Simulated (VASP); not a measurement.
# Cd3O (P-3m1) in VASP: single point with PBE

Aim: the single point of Cd3O with PBE.

All numbers are computed with VASP 6.6.1; they aren't measurements. Logs are shortened: lines on timing, memory, paths and dates and some standing lists are left out, and cuts for length are marked.

## 1. The cell of the first run

The structure is trigonal, space group P-3m1 (No. 164). The conventional cell has a = 3.364 Å, b = 3.364 Å, c = 15.071 Å, α = 90.00°, β = 90.00°, γ = 120.00°. Within 3.2 Å of Cd (site symmetry -3m) lie 6 O at 2.39 Å. Within 3.2 Å of Cd (site symmetry 3m) lie 3 O at 2.41 Å and 3 Cd at 3.08 Å. Cd (site symmetry -3m) has 12 Cd at 3.03 to 3.36 Å within 4.0 Å. Within 4.0 Å of Cd (site symmetry 3m) lie 12 Cd at 3.03 to 3.36 Å and 1 O at 3.82 Å. Within 3.2 Å of O (site symmetry 3m) lie 6 Cd at 2.39 to 2.41 Å.

## 2. Single point, PBE

INCAR reads:

```
SYSTEM = Cd3O
ALGO = Normal ; EDIFF = 1E-6
ENCUT = 600 ; GGA = PE
GGA_COMPAT = .FALSE. ; ISIF = 2
ISMEAR = 0 ; LASPH = .TRUE.
LCHARG = .FALSE. ; LREAL = .FALSE.
LWAVE = .FALSE. ; NBANDS = 52
NELM = 120 ; PREC = Accurate
SIGMA = 0.2
```

KPOINTS reads:

```
k-points
0
G
  6 6 1
  0 0 0
```

POSCAR reads:

```
Cd3O
1.0
    3.3640282644      0.0000000000      0.0000000000
   -1.6820141322      2.9133339360      0.0000000000
    0.0000000000      0.0000000000     15.0710046063
Cd O
6 2
Direct
    0.0000000000      0.0000000000      0.0000000000
    0.3333333333      0.6666666667      0.1865180994
    0.6666666667      0.3333333333      0.8134819006
    0.0000000000      0.0000000000      0.5000000000
    0.6666666667      0.3333333333      0.3453967312
    0.3333333333      0.6666666667      0.6546032688
    0.6666666667      0.3333333333      0.0920732207
    0.3333333333      0.6666666667      0.9079267793
```

Potentials or basis: VASP PAW PBE potentials, release 64 (Cd, O).

On the command line:

```bash
cat potpaw_PBE.64/Cd/POTCAR potpaw_PBE.64/O/POTCAR > POTCAR
mpirun -np 1 vasp_std > vasp.out
```

OUTCAR:

```text
SYSTEM = Cd3O
   EDIFF = 1E-6
   ENCUT = 600
   GGA = PE
   ISIF = 2
   ISMEAR = 0
   LASPH = .TRUE.
   LREAL = .FALSE.
   NELM = 120
   PREC = Accurate

 ion  position               nearest neighbor table
   1  0.000  0.000  0.000-   7 2.39   8 2.39   8 2.39   7 2.39   7 2.39   8 2.39   2 3.42   3 3.42
                             2 3.42   3 3.42   2 3.42   3 3.42
   2  0.333  0.667  0.187-   7 2.41   7 2.41   7 2.41   5 3.08   5 3.08   5 3.08   1 3.42   1 3.42
                             1 3.42
   3  0.667  0.333  0.813-   8 2.41   8 2.41   8 2.41   6 3.08   6 3.08   6 3.08   1 3.42   1 3.42
                             1 3.42
   4  0.000  0.000  0.500-   5 3.03   6 3.03   6 3.03   5 3.03   5 3.03   6 3.03
   5  0.667  0.333  0.345-   4 3.03   4 3.03   4 3.03   2 3.08   2 3.08   2 3.08
   6  0.333  0.667  0.655-   4 3.03   4 3.03   4 3.03   3 3.08   3 3.08   3 3.08
   7  0.667  0.333  0.092-   1 2.39   1 2.39   1 2.39   2 2.41   2 2.41   2 2.41
   8  0.333  0.667  0.908-   1 2.39   1 2.39   1 2.39   3 2.41   3 2.41   3 2.41

  LATTYP: Found a hexagonal cell.
 ALAT       =     3.3640282644
 C/A-ratio  =     4.4800469621

  Lattice vectors:

 A1 = (   3.3640282644,   0.0000000000,   0.0000000000)
 A2 = (  -1.6820141322,   2.9133339360,   0.0000000000)
 A3 = (   0.0000000000,   0.0000000000,  15.0710046063)

Analysis of symmetry for initial positions (statically):
=====================================================================
 Subroutine PRICEL returns:
 Original cell was already a primitive cell.

 Routine SETGRP: Setting up the symmetry group for a
 hexagonal supercell.

 Subroutine GETGRP returns: Found 12 space group operations
 (whereof 12 operations were pure point group operations)
 out of a pool of 24 trial point group operations.

The static configuration has the point symmetry D_3d.

Analysis of symmetry for dynamics (positions and initial velocities):
=====================================================================
 Subroutine PRICEL returns:
 Original cell was already a primitive cell.

 Routine SETGRP: Setting up the symmetry group for a
 hexagonal supercell.

 Subroutine GETGRP returns: Found 12 space group operations
 (whereof 12 operations were pure point group operations)
 out of a pool of 24 trial point group operations.

The dynamic configuration has the point symmetry D_3d.

 Subroutine INISYM returns: Found 12 space group operations
 (whereof 12 operations are pure point group operations),
 and found     1 'primitive' translations

----------------------------------------------------------------------------------------

                                     Primitive cell

  volume of cell :     147.7039

  direct lattice vectors                    reciprocal lattice vectors
     3.364028264  0.000000000  0.000000000     0.297262663  0.171624678  0.000000000
    -1.682014132  2.913333936  0.000000000     0.000000000  0.343249357  0.000000000
     0.000000000  0.000000000 15.071004606     0.000000000  0.000000000  0.066352577

  length of vectors
     3.364028264  3.364028264 15.071004606     0.343249357  0.343249357  0.066352577

  position of ions in fractional coordinates (direct lattice)
     0.000000000  0.000000000  0.000000000
     0.333333333  0.666666667  0.186518099
     0.666666667  0.333333333  0.813481901
     0.000000000  0.000000000  0.500000000
     0.666666667  0.333333333  0.345396731
     0.333333333  0.666666667  0.654603269
     0.666666667  0.333333333  0.092073221
     0.333333333  0.666666667  0.907926779

  ion indices of the primitive-cell ions
   primitive index   ion index
                 1           1
                 2           2
                 3           3
                 4           4
                 5           5
                 6           6
                 7           7
                 8           8

----------------------------------------------------------------------------------------

 KPOINTS: k-points

Automatic generation of k-mesh.
 Grid dimensions read from file:
 generate k-points for:    6    6    1

 Generating k-lattice:

  Cartesian coordinates                     Fractional coordinates (reciprocal lattice)
     0.049543777  0.028604113  0.000000000     0.166666667  0.000000000  0.000000000
     0.000000000  0.057208226  0.000000000     0.000000000  0.166666667  0.000000000
     0.000000000  0.000000000  0.066352577     0.000000000  0.000000000  1.000000000

  Length of vectors
     0.057208226  0.057208226  0.066352577

  Shift w.r.t. Gamma in fractional coordinates (k-lattice)
     0.000000000  0.000000000  0.000000000

 Subroutine IBZKPT returns following result:
 ===========================================

 Found      7 irreducible k-points:

 Following reciprocal coordinates:
            Coordinates               Weight
  0.000000  0.000000  0.000000      1.000000
  0.166667  0.000000  0.000000      6.000000
  0.333333  0.000000  0.000000      6.000000
  0.500000  0.000000  0.000000      3.000000
  0.166667  0.166667  0.000000      6.000000
  0.333333  0.166667  0.000000     12.000000
  0.333333  0.333333  0.000000      2.000000
   k-points           NKPTS =      7   k-points in BZ     NKDIM =      7   number of bands    NBANDS=     52
   number of dos      NEDOS =    301   number of ions     NIONS =      8
   total plane-waves  NPLWV =  94080
   dimension x,y,z NGX =    28 NGY =   28 NGZ =  120
   dimension x,y,z NGXF=    56 NGYF=   56 NGZF=  240
   ions per type =               6   2
   NGX,Y,Z   is equivalent  to a cutoff of  13.84, 13.84, 13.24 a.u.
   NGXF,Y,Z  is equivalent  to a cutoff of  27.67, 27.67, 26.47 a.u.
 SYSTEM =  Cd3O
   PREC   = accura    normal or accurate (medium, high low for compatibility)
   ISTART =      0    job   : 0-new  1-cont  2-samecut
   ICHARG =      2    charge: 1-file 2-atom 10-const
   ISPIN  =      1    spin polarized calculation?
   LNONCOLLINEAR =      F non collinear calculations
   LSORBIT =      F    spin-orbit coupling
   LASPH  =      T    aspherical Exc in radial PAW
   ENCUT  =  600.0 eV  44.10 Ry    6.64 a.u.   6.72  6.72 30.10*2*pi/ulx,y,z
   NELM   =    120;   NELMIN=  2; NELMDL= -5     # of ELM steps
   EDIFF  = 0.1E-05   stopping-criterion for ELM
   LREAL  =      F    real-space projection
   EDIFFG = 0.1E-04   stopping-criterion for IOM
   NSW    =      0    number of steps for IOM
   IBRION =     -1    ionic relax: 0-MD 1-quasi-New 2-CG
   NFREE  =      0    steps in history (QN), initial steepest desc. (CG)
   ISIF   =      2    stress and relaxation
   ISYM   =      2    0-nonsym 1-usesym 2-fastsym
   POTIM  = 0.5000    time-step for ionic-motion
   TEBEG  =    0.0;   TEEND  =   0.0 temperature during run
   PSTRESS=    0.0 pullay stress
   NELECT =      84.0000    total number of electrons
   NUPDOWN=      -1.0000    fix difference up-down
   EMIN   =  10.00;   EMAX   =-10.00  energy-range for DOS
   EFERMI =   0.00;   METHOD = LEGACY
   ISMEAR =     0;   SIGMA  =   0.20  broadening in eV -4-tet -1-fermi 0-gaus
   EFERMI_NEDOS =   21; number of points for ismear=-14 and -15
   IALGO  =     38    algorithm
   IMIX   =      4    mixing-type and parameters
     AMIX     =   0.40;   BMIX     =  1.00
     AMIX_MAG =   1.60;   BMIX_MAG =  1.00
  volume/ion in A,a.u.               =      18.46       124.59
  Fermi-wavevector in a.u.,A,eV,Ry     =   1.356346  2.563123 25.030298  1.839675
  Thomas-Fermi vector in A             =   2.483357
   LORBIT       =      0    0 simple, 1 ext, 2 COOP (PROOUT), +10 PAW based schemes
   GGA     = PE    functional components
   LHFCALC =     F    Hartree Fock is set to
   AEXX    =    0.0000 exact exchange contribution
   IVDW    =     0    specifies the selected vdW correction
   LEPSILON=     F    determine dielectric tensor
   LRPA    =     F    only Hartree local field effects (RPA)
 non-spin polarized calculation
 Gauss-broadening in eV      SIGMA  =   0.20
  energy-cutoff  :      600.00
  volume of cell :      147.70
 maximum number of plane-waves:      4958
 NGX is ok and might be reduce to    28

 number of electron      84.0000003 magnetization

 Free energy of the ion-electron system (eV)
  ---------------------------------------------------
  ext. energy  EPLUGINS =         0.00000000
  ---------------------------------------------------
  free energy    TOTEN  =       -18.03164846 eV

  energy without entropy =      -17.98325504  energy(sigma->0) =      -18.00745175

 E-fermi :   2.4911     XC(G=0): -10.9260

 val. band max:        2.4279564926   @ k =   0.3333   0.0000   0.0000
 cond. band min:       2.5623728314   @ k =   0.3333   0.3333   0.0000
 fundamental gap:      0.1344163389
 Fermi energy:         2.4910561925

 k-point     1 :       0.0000    0.0000    0.0000
  band No.  band energies     occupation
      1     -15.7787      2.00000
      2     -15.4326      2.00000
      3      -6.6528      2.00000
      4      -6.4913      2.00000
      5      -6.4103      2.00000
      6      -6.4103      2.00000
[... 44 lines left out ...]
     51      13.3387      0.00000
     52      13.3988      0.00000

 k-point     2 :       0.1667    0.0000    0.0000
  band No.  band energies     occupation
      1     -15.6643      2.00000
      2     -15.3948      2.00000
      3      -6.5609      2.00000
      4      -6.4855      2.00000
      5      -6.4516      2.00000
      6      -6.3864      2.00000
[... 44 lines left out ...]
     51      10.8780      0.00000
     52      11.6783      0.00000

 k-point     3 :       0.3333    0.0000    0.0000
  band No.  band energies     occupation
      1     -15.4296      2.00000
      2     -15.3164      2.00000
      3      -6.6837      2.00000
      4      -6.6135      2.00000
      5      -6.5567      2.00000
      6      -6.5022      2.00000
[... 44 lines left out ...]
     51       9.0925      0.00000
     52      10.0412      0.00000

 k-point     4 :       0.5000    0.0000    0.0000
  band No.  band energies     occupation
      1     -15.3241      2.00000
      2     -15.2604      2.00000
      3      -6.7792      2.00000
      4      -6.6741      2.00000
      5      -6.6393      2.00000
      6      -6.6083      2.00000
[... 44 lines left out ...]
     51       8.4689      0.00000
     52       9.4684      0.00000

 k-point     5 :       0.1667    0.1667    0.0000
  band No.  band energies     occupation
      1     -15.4879      2.00000
      2     -15.3381      2.00000
      3      -6.5551      2.00000
      4      -6.5312      2.00000
      5      -6.4617      2.00000
      6      -6.4519      2.00000
[... 44 lines left out ...]
     51       8.9954      0.00000
     52       9.1752      0.00000

 k-point     6 :       0.3333    0.1667    0.0000
  band No.  band energies     occupation
      1     -15.3136      2.00000
      2     -15.2731      2.00000
      3      -6.6949      2.00000
      4      -6.5631      2.00000
      5      -6.5375      2.00000
      6      -6.5133      2.00000
[... 44 lines left out ...]
     51       7.7439      0.00000
     52       8.2886      0.00000

 k-point     7 :       0.3333    0.3333    0.0000
  band No.  band energies     occupation
      1     -15.2537      2.00000
      2     -15.2537      2.00000
      3      -6.6379      2.00000
      4      -6.5897      2.00000
      5      -6.5897      2.00000
      6      -6.5055      2.00000
[... 44 lines left out ...]
     51       7.1888      0.00000
     52       8.2315      0.00000

------------------------ aborting loop because EDIFF is reached ----------------------------------------

  FORCE on cell =-STRESS in cart. coord.  units (eV):
  Direction    XX          YY          ZZ          XY          YZ          ZX
  --------------------------------------------------------------------------------------
  -------------------------------------------------------------------------------------
  Total        0.2959521      0.2959521      0.3120544      0.0000000      0.0000000      0.0000000
  in kB        3.2102577      3.2102577      3.3849225      0.0000000      0.0000000      0.0000000
  external PRESSURE =       3.2684793 kB  Pullay stress =       0.0000000 kB

 VOLUME and BASIS-vectors are now :
 -----------------------------------------------------------------------------
  energy-cutoff  :      600.00
  volume of cell :      147.70
      direct lattice vectors                 reciprocal lattice vectors
     3.364028264  0.000000000  0.000000000     0.297262663  0.171624678  0.000000000
    -1.682014132  2.913333936  0.000000000     0.000000000  0.343249357  0.000000000
     0.000000000  0.000000000 15.071004606     0.000000000  0.000000000  0.066352577

 POSITION                                       TOTAL-FORCE (eV/Angst)
 -----------------------------------------------------------------------------------
      0.00000      0.00000      0.00000         0.000000      0.000000      0.000000
     -0.00000      1.94222      2.81102        -0.000000      0.000000      0.065030
      1.68201      0.97111     12.25999         0.000000     -0.000000     -0.065030
      0.00000      0.00000      7.53550         0.000000      0.000000      0.000000
      1.68201      0.97111      5.20548        -0.000000      0.000000     -0.009580
     -0.00000      1.94222      9.86553         0.000000      0.000000      0.009580
      1.68201      0.97111      1.38764        -0.000000      0.000000     -0.015715
     -0.00000      1.94222     13.68337         0.000000      0.000000      0.015715
 -----------------------------------------------------------------------------------
    total drift:                                0.000000     -0.000000      0.000000

  FREE ENERGIE OF THE ION-ELECTRON SYSTEM (eV)
  ---------------------------------------------------
  free  energy   TOTEN  =       -18.0316484607 eV

  energy  without entropy=      -17.9832550358  energy(sigma->0) =      -18.00745175
```

Run time: 80 s. Hardware: 1 thread of Intel Xeon 8481C, shared host; peak memory 0.31 GiB.

What came out:

```
Free energy            : -18.0316 eV
Pressure               : 0.3 GPa
Largest force          : 0.065 eV/Å
Band gap on the k mesh : zero (bands 42 and 43 overlap by 1.03 eV)
```

Forces on the atoms (eV/Å):
```
Cd   0.000  0.000  0.000
Cd   0.000  0.000  0.065
Cd   0.000  0.000 -0.065
Cd   0.000  0.000  0.000
Cd   0.000  0.000 -0.010
Cd   0.000  0.000  0.010
O    0.000  0.000 -0.016
O    0.000  0.000  0.016
```

Levels at points of the mesh, in eV from the Fermi level:
| k point | band 39 | band 40 | band 41 | band 42 | band 43 | band 44 | band 45 | band 46 |
| --- | --- | --- | --- | --- | --- | --- | --- | --- |
| (0.00, 0.00, 0.00) | -2.30 | -1.77 | -1.72 | -1.72 | -0.95 | 1.65 | 2.70 | 5.99 |
| (0.50, 0.00, 0.00) | -2.33 | -1.97 | -1.49 | -1.24 | -0.09 | 0.89 | 2.05 | 2.07 |

Caveat: the k points lie up to 0.42 Å⁻¹ apart, too coarse for converged energies and pressures of a metal.

The gap in the log of VASP goes by the Fermi energy; the results here count the filled bands.